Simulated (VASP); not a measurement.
Set up this calculation in VASP 6.6.1, as the native input.

| Item | Value |
| --- | --- |
| Task | electric field gradients |
| Functional | PBE |
| Potentials or basis | VASP PAW PBE potentials, release 64 (Rh_pv) |
| Cutoff | 520 eV |
| k mesh | 16 × 16 × 16 |
| Occupations | fermi-dirac, width 0.05 eV |
| Spin | no spin polarisation |
| Dipole correction | no |
| Further INCAR settings | ALGO = Normal; EDIFF = 1e-08; NBANDS = 14 |

The structure of Rh lies in POSCAR:

```
Rh
1.0
    0.0000000000      1.9404922244      1.9404922244
    1.9404922244      0.0000000000      1.9404922244
    1.9404922244      1.9404922244      0.0000000000
Rh
1
Direct
    0.0000000000      0.0000000000      0.0000000000
```

This cell differs from its parent crystal: volume scaled by 1.04.

The input as run:

INCAR

```
SYSTEM = Rh
PREC     = Accurate       ! precision mode
ENCUT    = 520            ! plane-wave cutoff, eV
EDIFF    = 1E-8           ! SCF threshold, eV
ISMEAR   = -1             ! smearing method
SIGMA    = 0.05           ! smearing width, eV
LREAL    = .False.        ! projectors in reciprocal space
LASPH    = .True.         ! aspherical terms in the spheres
NELM     = 100            ! most SCF steps
ALGO     = Normal         ! electronic algorithm
ISIF     = 2              ! what is computed and relaxed
LWAVE    = .False.        ! write WAVECAR
LCHARG   = .False.        ! write CHGCAR
GGA      = PE             ! functional
LEFG     = .True.       
NBANDS   = 14             ! bands
```

KPOINTS

```
Automatic mesh
0
Gamma
  16 16 16
  0 0 0
```

Potentials or basis: VASP PAW PBE potentials, release 64 (Rh_pv).

The run is started by

```sh
$ cat potpaw_PBE.64/Rh_pv/POTCAR > POTCAR
$ mpirun -np 1 vasp_std > vasp.out
```

Results of the run:

```yaml
Pressure: -9.1 GPa
```

Caveat: without QUAD_EFG the Cq values of the log hold for a quadrupole moment of 1 mb, not for the nuclei.

It took 26 s on 1 thread of AMD EPYC 7R13, on a shared host, peak memory 0.14 GiB.
